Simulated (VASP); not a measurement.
A run of VASP 6.6.1 is set up as follows.

Contents of INCAR:

```
  ALGO = Normal
  EDIFF = 1E-6
  ENCUT = 500
  GGA = PE
  GGA_COMPAT = F
  ISIF = 2
  ISMEAR = -1
  LASPH = T
  LCHARG = F
  LREAL = F
  LWAVE = F
  NBANDS = 40
  NELM = 120
  PREC = Accurate
  SIGMA = 0.1
```

File KPOINTS:

```
k-points
0
Gamma
  7 7 4
```

File POSCAR:

```
SrPbBr
1.0
    4.7355010000      0.0000000000      0.0000000000
    0.0000000000      4.7355010000      0.0000000000
    0.0000000000      0.0000000000      8.1151400000
Sr Pb Br
2 2 2
Direct
    0.0000000000      0.5000000000      0.1550000000
    0.5000000000      0.0000000000      0.8450000000
    0.0000000000      0.0000000000      0.0000000000
    0.5000000000      0.5000000000      0.0000000000
    0.0000000000      0.5000000000      0.6800000000
    0.5000000000      0.0000000000      0.3200000000
```

Potentials or basis: VASP PAW PBE potentials, release 64 (Sr_sv, Pb_d, Br).

Command:

```bash
$ cat potpaw_PBE.64/Sr_sv/POTCAR potpaw_PBE.64/Pb_d/POTCAR potpaw_PBE.64/Br/POTCAR > POTCAR
$ mpirun -np 1 vasp_std > vasp.out
```

Question: Predict the band gap on the k mesh.

Answer: Zero (bands 31 and 32 overlap by 2.16 eV).

Question: Predict the pressure.

Answer: 22.9 GPa.

Question: Predict the largest force.

Answer: 7.685 eV/Å.

Stress tensor (GPa, compression positive):
```
25.32  0.00  0.00
 0.00 25.32  0.00
 0.00  0.00 17.97
```

Caveat: the stress differs along the axes, from 18 to 25 GPa; spin-orbit coupling is left out, which moves the levels of the heavy elements; forces of over 1 eV/Å act on the atoms, so gaps and moduli don't describe the material at rest.

Run time: the PBE single point behind this (6 atoms in its input) took 2.7 min on one MPI rank of AMD EPYC 7R13 (Zen 3). The host was shared with other jobs.
